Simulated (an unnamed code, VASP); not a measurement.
## One calculation of ScF, two programs

```
CELL_PARAMETERS angstrom
3.05361 0.00000 0.00000
0.00000 3.05361 0.00000
0.00000 0.00000 3.05361
ATOMIC_POSITIONS crystal
Sc 0.50000 0.50000 0.50000
F 0.00000 0.00000 0.00000
```

Change from the starting cell: species swapped into the ScRh type (Pm-3m, No. 221).

Alike in both runs: functional PBE; k mesh 6 × 6 × 6; occupations gaussian, width 0.2 eV; no spin polarisation.

The unnamed code relaxed the structure, and its values are those at the end. VASP's run is a single point on that final structure, the one shown.

```csv
,VASP,unnamed code
version,VASP 6.6.1,unnamed code
potentials or method,"VASP PAW PBE potentials, release 64 (Sc_sv, F), cutoff 600 eV","scalar-relativistic, plane waves, PAW"
valence electrons in the cell,18,18
```

```csv
,VASP,unnamed code,unnamed code less VASP
gap on the k mesh at the Fermi level (eV),none,none,-
pressure (GPa),-0.2,-0.1,+0.08
```

A gap of «none» marks a metal or a gap that the smearing closes.

Run times:

- unnamed code: 2.5 s of wall time on 1 thread of an Intel Xeon Platinum 8375C (Ice Lake), started by `dft run input.yaml --threads 1 --pin off --max-ram 2560MiB --backend cpu --events-out ev --progress --plain --runs-dir out`.

Each run was timed once on a host shared with other jobs, which can slow it. The unnamed code's time covers its whole relaxation, of 3 steps. The unnamed code was a development build. These times show the scale of the cost.
